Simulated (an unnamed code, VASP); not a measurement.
# One calculation of HgSe2, two programs

```
Hg Se
1.0
     4.26415    0.00000    0.00000
    -2.13208    3.69287    0.00000
     0.00000    0.00000    4.60415
Hg Se
1 2
Direct
  0.00000 0.00000 0.00000
  0.33333 0.66667 0.50000
  0.66667 0.33333 0.50000
```

Alike in both runs: task single point; functional PBE; k mesh 6 × 6 × 4; occupations gaussian, width 0.1 eV; no spin polarisation.

|  | VASP | unnamed code |
| --- | --- | --- |
| version | VASP 6.6.1 | unnamed code |
| potentials or method | VASP PAW PBE potentials, release 64 (Hg, Se) | scalar-relativistic, plane waves, PAW |
| plane-wave cutoff (eV) | 500 | 420 |
| valence electrons in the cell | 24 | 52 |

VASP gave:

```
gap on the k mesh at the Fermi level (eV)                     : none
pressure (GPa)                                                : 10.6
traceless stress, the component that is largest in VASP (GPa) : -7.26
```

Task: What did the unnamed code give for the same quantities?

Result: gap on the k mesh at the Fermi level (eV): none; pressure (GPa): 10.5; traceless stress, the component that is largest in VASP (GPa): -7.24.

A gap of «none» marks a metal or a gap that the smearing closes. With one functional, cell and mesh, what is left measures potentials, basis and numerics. VASP's potentials hold 24 valence electrons a cell and the unnamed code's 52, so a difference there can come from the potentials and not from the codes.

Neither program's run includes spin-orbit coupling.

Run times:

|  | VASP | unnamed code |
| --- | --- | --- |
| wall time | not given | 2.7 s |
| run on | 1 core | 1 thread |
| processor | Intel Xeon (Emerald Rapids) | Arm Neoverse V1 |
| launch command | `mpirun -np 1 vasp_std > vasp.out` | `dft run input.yaml --threads 1 --pin off --max-ram 2560MiB --backend cpu --events-out ev --progress --plain --runs-dir out` |

Each run was timed once on a shared host, so it is rough. A run may also have computed things that aren't shown. The unnamed code was a development build. These times show the scale of the cost.
